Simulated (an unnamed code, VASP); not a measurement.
## Two plane-wave programs on K3I2Br

```
K I Br
1.0
     4.94660    0.00000    0.00000
    -2.47330    4.28388    0.00000
     0.00000    0.00000   12.49350
K I Br
3 2 1
Direct
  0.00000 0.00000 0.50000
  0.33333 0.66667 0.15275
  0.66667 0.33333 0.84725
  0.33333 0.66667 0.67381
  0.66667 0.33333 0.32619
  0.00000 0.00000 0.00000
```

Alike in both runs: functional LDA; k mesh 6 × 6 × 2; occupations gaussian, width 0.05 eV; no spin polarisation.

The unnamed code relaxed the structure, and its values are those at the end. VASP's run is a single point on that final structure, the one shown.

|  | VASP | unnamed code |
| --- | --- | --- |
| version | VASP 6.6.1 | unnamed code |
| potentials or method | VASP PAW LDA potentials, release 64 (K_sv, I, Br) | scalar-relativistic, plane waves, PAW |
| plane-wave cutoff (eV) | 520 | 420 |
| valence electrons in the cell | 48 | 68 |

The unnamed code gave:

| Property | Result |
| --- | --- |
| gap on the k mesh at the Fermi level (eV) | 3.33 |
| least direct gap on the mesh (eV) | 3.33 |
| pressure (GPa) | -2.0 |

**Question.** Estimate VASP's values.

**Answer.** gap on the k mesh at the Fermi level (eV): 3.34; least direct gap on the mesh (eV): 3.34; pressure (GPa): -1.9.

LDA's correlation is that of Perdew and Zunger in VASP and of Perdew and Wang (1992) in the unnamed code. VASP's potentials hold 48 valence electrons a cell and the unnamed code's 68, so a difference there can come from the potentials and not from the codes. The unnamed code's warnings: stress scf threshold loose.

Neither program's run includes spin-orbit coupling.

Cost of the runs:

|  | unnamed code | VASP |
| --- | --- | --- |
| wall time | 40 s | not given |
| run on | 1 thread | 1 core |
| processor | Intel Xeon at 2.7 GHz | Intel Xeon Platinum 8488C (Sapphire Rapids) |
| launch command | `dft run input.yaml --threads 1 --pin off --max-ram 2048MiB --backend cpu --events-out ev --progress --plain --runs-dir out` | `mpirun -np 1 vasp_std > vasp.out` |

Each time is that of a single run on a host shared with other jobs, which can slow it. The unnamed code's time covers its whole relaxation, of 3 steps. The unnamed code was a development build.
